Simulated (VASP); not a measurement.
# NdAg3Sb2 (P6/mmm) in VASP: single point with PBE

Aim: the single point of NdAg3Sb2 with PBE.

Program: VASP 6.6.1. These are calculated values, not measurements. Logs are shortened: lines on timing, memory, paths and dates and some standing lists are left out, and cuts for length are marked.

### 1 The cell of the first run

It takes space group P6/mmm (No. 191, hexagonal). Conventional cell: a = 5.895 Å, b = 5.895 Å, c = 4.782 Å, α = 90.00°, β = 90.00°, γ = 120.00°. Within 4.5 Å of Nd (site symmetry 6/mmm) lie 6 Sb at 3.40 Å and 12 Ag at 3.80 Å. Within 3.9 Å of Ag (site symmetry mmm) lie 4 Sb at 2.93 Å and 4 Ag at 2.95 Å and 4 Nd at 3.80 Å. Sb (site symmetry -6m2) has 6 Ag at 2.93 Å and 3 Nd at 3.40 Å and 3 Sb at 3.40 Å within 3.9 Å.

The cell was generated, and may not be a known phase.

### 2 Single point, PBE

File INCAR:

```
SYSTEM = NdAg3Sb2
PREC = Accurate ; ENCUT = 690
EDIFF = 1E-6 ; ISMEAR = 0
SIGMA = 0.1 ; LREAL = .FALSE.
LASPH = .TRUE. ; NELM = 300
ALGO = All ; ISIF = 2
LWAVE = .FALSE. ; LCHARG = .FALSE.
GGA = PE ; NBANDS = 38
GGA_COMPAT = .FALSE. ; LMAXMIX = 6
ISEARCH = 1 ; KPAR = 4
```

File KPOINTS:

```
Automatic mesh
0
G
  6 6 8
  0 0 0
```

File POSCAR:

```
NdAg3Sb2
1.0
    5.8954824732      0.0000000000      0.0000000000
   -2.9477412366      5.1056375894      0.0000000000
    0.0000000000      0.0000000000      4.7815802888
Nd Ag Sb
1 3 2
Direct
    0.0000000000      0.0000000000      0.5000000000
    0.0000000000      0.5000000000      0.0000000000
    0.5000000000      0.5000000000      0.0000000000
    0.5000000000      0.0000000000      0.0000000000
    0.6666666667      0.3333333333      0.5000000000
    0.3333333333      0.6666666667      0.5000000000
```

Potentials or basis: VASP PAW PBE potentials, release 64 (Nd, Ag, Sb).

Command:

```console
$ cat potpaw_PBE.64/Nd/POTCAR potpaw_PBE.64/Ag/POTCAR potpaw_PBE.64/Sb/POTCAR > POTCAR
$ mpirun -np 4 vasp_std > vasp.out
```

OUTCAR:

```text
SYSTEM = NdAg3Sb2
   PREC = Accurate
   ENCUT = 690
   EDIFF = 1E-6
   ISMEAR = 0
   LREAL = .FALSE.
   LASPH = .TRUE.
   NELM = 300
   ISIF = 2
   GGA = PE

 ion  position               nearest neighbor table
   1  0.000  0.000  0.500-   5 3.40   6 3.40   5 3.40   6 3.40   5 3.40   6 3.40
   2  0.000  0.500  0.000-   5 2.93   6 2.93   5 2.93   6 2.93   3 2.95   3 2.95   4 2.95   4 2.95

   3  0.500  0.500  0.000-   5 2.93   6 2.93   5 2.93   6 2.93   2 2.95   2 2.95   4 2.95   4 2.95

   4  0.500  0.000  0.000-   5 2.93   6 2.93   5 2.93   6 2.93   2 2.95   3 2.95   3 2.95   2 2.95

   5  0.667  0.333  0.500-   2 2.93   2 2.93   4 2.93   4 2.93   3 2.93   3 2.93   6 3.40   1 3.40
                             6 3.40   1 3.40   1 3.40   6 3.40
   6  0.333  0.667  0.500-   2 2.93   2 2.93   4 2.93   4 2.93   3 2.93   3 2.93   1 3.40   5 3.40
                             5 3.40   1 3.40   1 3.40   5 3.40

  LATTYP: Found a hexagonal cell.
 ALAT       =     5.8954824732
 C/A-ratio  =     0.8110583503

  Lattice vectors:

 A1 = (   5.8954824732,   0.0000000000,   0.0000000000)
 A2 = (  -2.9477412366,   5.1056375894,   0.0000000000)
 A3 = (   0.0000000000,   0.0000000000,   4.7815802888)

Analysis of symmetry for initial positions (statically):
=====================================================================
 Subroutine PRICEL returns:
 Original cell was already a primitive cell.

 Routine SETGRP: Setting up the symmetry group for a
 hexagonal supercell.

 Subroutine GETGRP returns: Found 24 space group operations
 (whereof 24 operations were pure point group operations)
 out of a pool of 24 trial point group operations.

The static configuration has the point symmetry D_6h.

Analysis of symmetry for dynamics (positions and initial velocities):
=====================================================================
 Subroutine PRICEL returns:
 Original cell was already a primitive cell.

 Routine SETGRP: Setting up the symmetry group for a
 hexagonal supercell.

 Subroutine GETGRP returns: Found 24 space group operations
 (whereof 24 operations were pure point group operations)
 out of a pool of 24 trial point group operations.

The dynamic configuration has the point symmetry D_6h.

 Subroutine INISYM returns: Found 24 space group operations
 (whereof 24 operations are pure point group operations),
 and found     1 'primitive' translations

----------------------------------------------------------------------------------------

                                     Primitive cell

  volume of cell :     143.9265

  direct lattice vectors                    reciprocal lattice vectors
     5.895482473  0.000000000  0.000000000     0.169621402  0.097930962  0.000000000
    -2.947741237  5.105637589  0.000000000     0.000000000  0.195861924  0.000000000
     0.000000000  0.000000000  4.781580289     0.000000000  0.000000000  0.209135880

  length of vectors
     5.895482473  5.895482473  4.781580289     0.195861924  0.195861924  0.209135880

  position of ions in fractional coordinates (direct lattice)
     0.000000000  0.000000000  0.500000000
     0.000000000  0.500000000  0.000000000
     0.500000000  0.500000000  0.000000000
     0.500000000  0.000000000  0.000000000
     0.666666667  0.333333333  0.500000000
     0.333333333  0.666666667  0.500000000

  ion indices of the primitive-cell ions
   primitive index   ion index
                 1           1
                 2           2
                 3           3
                 4           4
                 5           5
                 6           6

----------------------------------------------------------------------------------------

 KPOINTS: Automatic mesh

Automatic generation of k-mesh.
 Grid dimensions read from file:
 generate k-points for:    6    6    8

 Generating k-lattice:

  Cartesian coordinates                     Fractional coordinates (reciprocal lattice)
     0.028270234  0.016321827  0.000000000     0.166666667 -0.000000000  0.000000000
     0.000000000  0.032643654  0.000000000     0.000000000  0.166666667  0.000000000
     0.000000000  0.000000000  0.026141985     0.000000000  0.000000000  0.125000000

  Length of vectors
     0.032643654  0.032643654  0.026141985

  Shift w.r.t. Gamma in fractional coordinates (k-lattice)
     0.000000000  0.000000000  0.000000000

 Subroutine IBZKPT returns following result:
 ===========================================

 Found     35 irreducible k-points:

 Following reciprocal coordinates:
            Coordinates               Weight
  0.000000  0.000000  0.000000      1.000000
  0.166667 -0.000000  0.000000      6.000000
  0.333333  0.000000  0.000000      6.000000
  0.500000 -0.000000  0.000000      3.000000
  0.166667  0.166667  0.000000      6.000000
  0.333333  0.166667  0.000000     12.000000
[... 16 lines left out ...]
  0.166667 -0.000000  0.375000     12.000000
  0.333333  0.000000  0.375000     12.000000
 [... further k-points ...]
   k-points           NKPTS =     35   k-points in BZ     NKDIM =     35   number of bands    NBANDS=     38
   number of dos      NEDOS =    301   number of ions     NIONS =      6
   total plane-waves  NPLWV = 122472
   dimension x,y,z NGX =    54 NGY =   54 NGZ =   42
   dimension x,y,z NGXF=   108 NGYF=  108 NGZF=   84
   ions per type =               1   3   2
   NGX,Y,Z   is equivalent  to a cutoff of  15.23, 15.23, 14.60 a.u.
   NGXF,Y,Z  is equivalent  to a cutoff of  30.45, 30.45, 29.21 a.u.
 SYSTEM =  NdAg3Sb2
   PREC   = accura    normal or accurate (medium, high low for compatibility)
   ISTART =      0    job   : 0-new  1-cont  2-samecut
   ICHARG =      2    charge: 1-file 2-atom 10-const
   ISPIN  =      1    spin polarized calculation?
   LNONCOLLINEAR =      F non collinear calculations
   LSORBIT =      F    spin-orbit coupling
   LASPH  =      T    aspherical Exc in radial PAW
   ENCUT  =  690.0 eV  50.71 Ry    7.12 a.u.  12.63 12.63 10.24*2*pi/ulx,y,z
   NELM   =    300;   NELMIN=  2; NELMDL= -5     # of ELM steps
   EDIFF  = 0.1E-05   stopping-criterion for ELM
   LREAL  =      F    real-space projection
   EDIFFG = 0.1E-04   stopping-criterion for IOM
   NSW    =      0    number of steps for IOM
   IBRION =     -1    ionic relax: 0-MD 1-quasi-New 2-CG
   NFREE  =      0    steps in history (QN), initial steepest desc. (CG)
   ISIF   =      2    stress and relaxation
   ISYM   =      2    0-nonsym 1-usesym 2-fastsym
   POTIM  = 0.5000    time-step for ionic-motion
   TEBEG  =    0.0;   TEEND  =   0.0 temperature during run
   PSTRESS=    0.0 pullay stress
   NELECT =      57.0000    total number of electrons
   NUPDOWN=      -1.0000    fix difference up-down
   EMIN   =  10.00;   EMAX   =-10.00  energy-range for DOS
   EFERMI =   0.00;   METHOD = LEGACY
   ISMEAR =     0;   SIGMA  =   0.10  broadening in eV -4-tet -1-fermi 0-gaus
   EFERMI_NEDOS =   21; number of points for ismear=-14 and -15
   IALGO  =     58    algorithm
   IMIX   =      4    mixing-type and parameters
     AMIX     =   0.40;   BMIX     =  1.00
     AMIX_MAG =   1.60;   BMIX_MAG =  1.00
  volume/ion in A,a.u.               =      23.99       161.88
  Fermi-wavevector in a.u.,A,eV,Ry     =   1.202226  2.271878 19.665151  1.445348
  Thomas-Fermi vector in A             =   2.338013
   LORBIT       =      0    0 simple, 1 ext, 2 COOP (PROOUT), +10 PAW based schemes
   GGA     = PE    functional components
   LHFCALC =     F    Hartree Fock is set to
   AEXX    =    0.0000 exact exchange contribution
   IVDW    =     0    specifies the selected vdW correction
   LEPSILON=     F    determine dielectric tensor
   LRPA    =     F    only Hartree local field effects (RPA)
 non-spin polarized calculation
 Gauss-broadening in eV      SIGMA  =   0.10
  energy-cutoff  :      690.00
  volume of cell :      143.93
 maximum number of plane-waves:      5960
 NGX is ok and might be reduce to    54

 number of electron      56.9999989 magnetization

 Free energy of the ion-electron system (eV)
  ---------------------------------------------------
  ext. energy  EPLUGINS =         0.00000000
  ---------------------------------------------------
  free energy    TOTEN  =       -22.03471546 eV

  energy without entropy =      -21.88406072  energy(sigma->0) =      -21.95938809

 E-fermi :   7.2161     XC(G=0): -10.6502

 val. band max:        7.2135792759   @ k =   0.3333   0.3333   0.1250
 cond. band min:       7.2234934932   @ k =   0.3333   0.0000   0.0000
 fundamental gap:      0.0099142173
 Fermi energy:         7.2161390075

 k-point     1 :       0.0000    0.0000    0.0000
  band No.  band energies     occupation
      1     -29.9916      2.00000
      2     -11.2973      2.00000
      3     -11.2973      2.00000
      4     -11.2631      2.00000
      5      -3.9651      2.00000
      6      -0.9394      2.00000
[... 30 lines left out ...]
     37       9.9133      0.00000
     38      10.1144      0.00000

 k-point     2 :       0.1667   -0.0000    0.0000
  band No.  band energies     occupation
      1     -29.9916      2.00000
      2     -11.3055      2.00000
      3     -11.2990      2.00000
      4     -11.2630      2.00000
      5      -3.8177      2.00000
      6      -1.3196      2.00000
[... 30 lines left out ...]
     37       9.6078      0.00000
     38       9.6909      0.00000

 k-point     3 :       0.3333    0.0000    0.0000
  band No.  band energies     occupation
      1     -29.9914      2.00000
      2     -11.3219      2.00000
      3     -11.3023      2.00000
      4     -11.2629      2.00000
      5      -3.4263      2.00000
      6      -1.9942      2.00000
[... 30 lines left out ...]
     37       9.1215      0.00000
[... 781 lines left out ...]
 k-point    23 :       0.1667   -0.0000    0.3750
  band No.  band energies     occupation
      1     -29.9906      2.00000
      2     -11.3022      2.00000
      3     -11.3001      2.00000
      4     -11.2962      2.00000
      5      -3.3028      2.00000
      6      -1.6715      2.00000
[... 30 lines left out ...]
     37       9.7347      0.00000
     38       9.9612      0.00000

 k-point    24 :       0.3333    0.0000    0.3750
  band No.  band energies     occupation
      1     -29.9905      2.00000
      2     -11.3163      2.00000
      3     -11.2990      2.00000
      4     -11.2988      2.00000
      5      -2.9699      2.00000
      6      -2.0139      2.00000
[... 30 lines left out ...]
     37      10.0529      0.00000
     38      10.9515      0.00000

 [... further k-points ...]

------------------------ aborting loop because EDIFF is reached ----------------------------------------

  FORCE on cell =-STRESS in cart. coord.  units (eV):
  Direction    XX          YY          ZZ          XY          YZ          ZX
  --------------------------------------------------------------------------------------
  -------------------------------------------------------------------------------------
  Total       -0.0875846     -0.0875846     -0.2349172     -0.0000000      0.0000000      0.0000000
  in kB       -0.9749843     -0.9749843     -2.6150778     -0.0000000      0.0000000      0.0000000
  external PRESSURE =      -1.5216821 kB  Pullay stress =       0.0000000 kB

 VOLUME and BASIS-vectors are now :
 -----------------------------------------------------------------------------
  energy-cutoff  :      690.00
  volume of cell :      143.93
      direct lattice vectors                 reciprocal lattice vectors
     5.895482473  0.000000000  0.000000000     0.169621402  0.097930962  0.000000000
    -2.947741237  5.105637589  0.000000000     0.000000000  0.195861924  0.000000000
     0.000000000  0.000000000  4.781580289     0.000000000  0.000000000  0.209135880

 POSITION                                       TOTAL-FORCE (eV/Angst)
 -----------------------------------------------------------------------------------
      0.00000      0.00000      2.39079        -0.000000      0.000000      0.000000
     -1.47387      2.55282      0.00000        -0.000000      0.000000      0.000000
      1.47387      2.55282      0.00000        -0.000000      0.000000      0.000000
      2.94774      0.00000      0.00000        -0.000000      0.000000      0.000000
      2.94774      1.70188      2.39079        -0.000000     -0.000000     -0.000000
     -0.00000      3.40376      2.39079         0.000000      0.000000      0.000000
 -----------------------------------------------------------------------------------
    total drift:                                0.000000     -0.000000      0.000000

  FREE ENERGIE OF THE ION-ELECTRON SYSTEM (eV)
  ---------------------------------------------------
  free  energy   TOTEN  =       -22.0347154635 eV

  energy  without entropy=      -21.8840548886  energy(sigma->0) =      -21.95938518
```

Run time: 7.8 min. Hardware: 4 MPI ranks of AMD EPYC 7R43 (Zen 3), shared host; peak memory 0.79 GiB.

What came out:

```
Free energy            : -22.0347 eV
Pressure               : -0.2 GPa
Band gap on the k mesh : zero (an odd number of electrons rules out a gap without spin polarisation)
```

Caveat: spin-orbit coupling is left out, which moves the levels of the heavy elements; semilocal functionals describe open f shells poorly, which spoils levels, moments and volumes. Spin polarisation is off, so any magnetic state and its effect on volume and gap are missing.
